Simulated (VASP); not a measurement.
The system is Na2Pd2Se3.

```
Na Pd Se
1.0
     6.53727    0.00000    0.00000
    -3.26864    5.66145    0.00000
     0.00000    0.00000    5.05832
Na Pd Se
2 2 3
Direct
  0.33333 0.66667 0.50000
  0.66667 0.33333 0.50000
  0.33333 0.66667 0.00000
  0.66667 0.33333 0.00000
  0.50000 0.00000 0.00000
  0.00000 0.50000 0.00000
  0.50000 0.50000 0.00000
```

The cell was generated, and may not be a known phase.

```yaml
Program: VASP 6.6.1
Task: relaxation of cell and atoms
Functional: PBE
Potentials_or_basis: VASP PAW PBE potentials, release 64 (Na_pv, Pd, Se)
Cutoff: 500 eV
k_mesh: 2 × 2 × 3
Occupations: gaussian, width 0.15 eV
Spin: no spin polarisation
```

At the start: pressure 65.2 GPa; volume 26.74 Å³/atom.

Question: Where does the relaxation end?

Answer: Over 9 steps the energy falls by 2740.8 meV/atom and the volume is 45.94 Å³/atom (+71.8 %); space group P6/mmm (No. 191, to 0.1 Å) before and after.

Step by step:
| step | energy change (eV) | largest force (eV/Å) | pressure (GPa) | volume (Å³) |
| --- | --- | --- | --- | --- |
| 1 | 0.0000 | 0.0000 | 65.19 | 187.21 |
| 2 | -4.9919 | 0.0000 | -10.01 | 617.81 |
| 3 | -18.3606 | 0.0000 | -2.18 | 347.68 |
| 4 | -18.6816 | 0.0000 | -1.48 | 333.12 |
| 5 | -18.9575 | 0.0000 | 1.94 | 295.17 |
| 6 | -18.9925 | 0.0000 | 0.70 | 305.52 |
| 7 | -18.9933 | 0.0000 | 1.00 | 302.84 |
| 8 | -19.1395 | 0.0000 | 0.49 | 312.80 |
| 9 | -19.1857 | 0.0000 | 0.15 | 321.61 |

Final structure:
```
Na Pd Se
1.0
     8.18559    0.00000    0.00000
    -4.09280    7.08893    0.00000
     0.00000    0.00000    5.54242
Na Pd Se
2 2 3
Direct
  0.33333 0.66667 0.50000
  0.66667 0.33333 0.50000
  0.33333 0.66667 0.00000
  0.66667 0.33333 0.00000
  0.50000 0.00000 0.00000
  0.00000 0.50000 0.00000
  0.50000 0.50000 0.00000
```

Caveat: the k points lie up to 0.44 Å⁻¹ apart in the final cell; the volume moved by over 15 % at a fixed basis, so the end points are rough.

The PBE cell relaxation behind this (7 atoms in its input) needed 5.1 min of wall time on one MPI rank of Intel Xeon 8481C. Launch command: `mpirun -np 1 vasp_std > vasp.out`. The host was shared with other jobs.
